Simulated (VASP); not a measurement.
Wanted: the native input for a VASP 6.6.1 run.

```
Task                   : single point
Functional             : PBE
Potentials or basis    : VASP PAW PBE potentials, release 64 (Cs_sv, Zn, As, Ag)
Cutoff                 : 400 eV
k mesh                 : 3 × 3 × 2
Occupations            : gaussian, width 0.1 eV
Spin                   : no spin polarisation
Dipole correction      : no
Further INCAR settings : ALGO = Normal; EDIFF = 1e-06; NBANDS = 52
```

The structure of CsZn4AgAs3 (a cell with a defect) lies in POSCAR:

```
CsZn4AgAs3
1.0
    4.4943540000     -0.0817670000     -0.1041980000
   -0.0817670000      4.5945080000     -0.0289040000
   -0.2635810000     -0.0731150000     11.0472380000
Cs Zn As Ag
1 4 3 1
Direct
    0.9400730122      0.9942205485      0.4979322142
    1.0099942569      0.5470713434      0.1511654707
    0.5065599515      0.0091928649      0.1748725106
    1.0175690343      0.5508778712      0.8279042447
    0.5377477877     -0.0293051021      0.8471100387
    0.5429489482      0.4807342597      0.3014579153
    0.4841581695      0.4958631444      0.7244754518
    0.0369066221      0.9767225232      0.0038802264
    0.5995437670      0.4383529030      0.9979214183
```

The input as run:

INCAR

```
SYSTEM = CsZn4AgAs3
ALGO = Normal ; EDIFF = 1E-6
ENCUT = 400 ; GGA = PE
GGA_COMPAT = .False. ; ISIF = 2
ISMEAR = 0 ; LASPH = .True.
LCHARG = .True. ; LELF = .True.
LREAL = .False. ; LVHAR = .True.
LWAVE = .False. ; NBANDS = 52
NELM = 120 ; PREC = Accurate
SIGMA = 0.1
```

KPOINTS

```
k-points
0
Gamma
  3 3 2
  0 0 0
```

Potentials or basis: VASP PAW PBE potentials, release 64 (Cs_sv, Zn, As, Ag).

Launch:

```sh
$ cat potpaw_PBE.64/Cs_sv/POTCAR potpaw_PBE.64/Zn/POTCAR potpaw_PBE.64/As/POTCAR potpaw_PBE.64/Ag/POTCAR > POTCAR
$ mpirun -np 1 vasp_std > vasp.out
```

Results of the run:

The pressure is -1.9 GPa, the largest force is 1.286 eV/Å and the band gap on the k mesh is zero (an odd number of electrons rules out a gap without spin polarisation).

Caveat: the k points lie up to 0.47 Å⁻¹ apart, too coarse for converged energies and pressures of a metal; spin-orbit coupling is left out, which moves the levels of the heavy elements.

Wall time 86 s on 1 thread of Intel(R) Xeon(R) Processor (Emerald Rapids), on a shared host, peak memory 0.28 GiB.
